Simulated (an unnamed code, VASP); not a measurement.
## Two plane-wave programs on AlGaN2

The input INCAR:

```
SYSTEM = AlGaN2
PREC = Accurate
ENCUT = 520
EDIFF = 1E-6
ISMEAR = 0
SIGMA = 0.02
LREAL = .FALSE.
LASPH = .TRUE.
NELM = 80
ALGO = Normal
ISIF = 2
LWAVE = .FALSE.
LCHARG = .TRUE.
LELF = .TRUE.
LVHAR = .TRUE.
NBANDS = 21
```

KPOINTS

```
Automatic mesh
0
G
  8 8 6
  0 0 0
```

Contents of POSCAR:

```
AlGaN2
1.0
    2.9906750082      0.0000000000      0.0000000000
    0.0000000000      3.1032418286      0.0000000000
    0.0000000000      0.0000000000      4.4869246474
Al Ga N
1 1 2
Direct
    0.5000000000      0.5000000000      0.5025341084
    0.0000000000      0.0000000000      0.0031166041
    0.5000000000      0.0000000000      0.7377996916
    0.0000000000      0.5000000000      0.2565495958
```

Input for the unnamed code:

```yaml
crystal:
  lattice:
    - [2.9906750082, 0.0, 0.0]
    - [0.0, 3.1032418286, 0.0]
    - [0.0, 0.0, 4.4869246474]
  atoms:
    - { symbol: Al, position: [0.5, 0.5, 0.5025341084] }
    - { symbol: Ga, position: [0.0, 0.0, 0.0031166041] }
    - { symbol: "N", position: [0.5, 0.0, 0.7377996916] }
    - { symbol: "N", position: [0.0, 0.5, 0.2565495958] }
basis:
  ecutwfc: 420
kpoints:
  mp_grid: { grid: [8, 8, 6] }
  band_path: { path: [VBM, CBM], npoints: 2 }
hamiltonian:
  xc: lda
scf:
  occupations: { method: gaussian, width: 0.02 }
output:
  forces: true
  stress: true
  eigenvalues: true
checkpoint:
  read: start.run
  write: ck
  compress: false
  write_wavefunctions: false
  write_every: 100000
```

Alike in both runs: task single point; functional LDA; k mesh 8 × 8 × 6; occupations gaussian, width 0.02 eV; no spin polarisation.

|  | VASP | unnamed code |
| --- | --- | --- |
| version | VASP 6.6.1 | unnamed code |
| potentials or method | VASP PAW LDA potentials, release 64 (Al, Ga_d, N), cutoff 520 eV | scalar-relativistic, plane waves, PAW |
| valence electrons in the cell | 26 | 26 |

```tsv
	VASP	unnamed code	unnamed code less VASP
gap on the k mesh at the Fermi level (eV)	2.90	2.92	+0.019
least direct gap on the mesh (eV)	2.94	2.93	-0.009
pressure (GPa)	5.5	4.6	-0.97
traceless stress, the component that is largest in VASP (GPa)	9.14	9.10	-0.042
rms of the force components (eV/Å)	0.014	0.000	-0.0138
```

LDA's correlation is that of Perdew and Zunger in VASP and of Perdew and Wang (1992) in the unnamed code. Atom by atom the forces differ by 0.014 eV/Å (rms over components).

Time and hardware:

- unnamed code: 13 s of wall time on 1 thread of an Intel Xeon 6975P-C (Granite Rapids), started by `dft run input.yaml --threads 1 --pin off --max-ram 2560MiB --backend cpu --events-out ev --progress --plain --runs-dir out`.

Each time is that of a single run on a host shared with other jobs, which can slow it. A run may also have computed things that aren't shown. The unnamed code was a development build.
